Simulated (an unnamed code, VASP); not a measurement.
## Two plane-wave programs on NiO

```
Ni O
1.0
     0.00000    2.11335    2.11335
     2.11335    0.00000    2.11335
     2.11335    2.11335    0.00000
Ni O
1 1
Cartesian
  0.0000 0.0000 0.0000
  2.1134 2.1134 2.1134
```

Alike in both runs: task single point; functional r2SCAN; dispersion D3(BJ); k mesh 11 × 11 × 11; occupations fermi-dirac, width 0.05 eV; collinear spin.

```csv
,VASP,unnamed code
version,VASP 6.6.1,unnamed code
potentials or method,"VASP PAW PBE potentials, release 64 (Ni_sv_GW, O)",unnamed-code PAW
plane-wave cutoff (eV),770,500
valence electrons in the cell,24,24
```

```csv
,VASP,unnamed code,unnamed code less VASP
gap on the k mesh at the Fermi level (eV),0.98,0.95,-0.031
least direct gap on the mesh (eV),1.86,1.82,-0.037
pressure (GPa),-7.8,-7.3,+0.51
net moment per atom (μB),1.00,1.00,0.000
size of the moment on the site where the two differ most (μB),1.71,1.67,-0.031
```

VASP's potentials were made for PBE, not for r2SCAN. Site moments also hang on the region over which each program counts them.

Noted on the unnamed code's run: the magnetic or orbital state may not be the lowest; odd divisions of the mesh miss points on the zone boundary, where band edges often lie, so the gap on the mesh can be too wide.

Cost of the runs:

- unnamed code: 6.2 s of wall time on 2 threads of an Arm Neoverse V1, started by `dft run input.yaml --threads 2 --pin off --max-ram 5120MiB --backend cpu --events-out ev --progress --plain --runs-dir out`.

Each run was timed once on a shared host, so it is rough. A run may also have computed things that aren't shown. The unnamed code was a development build.
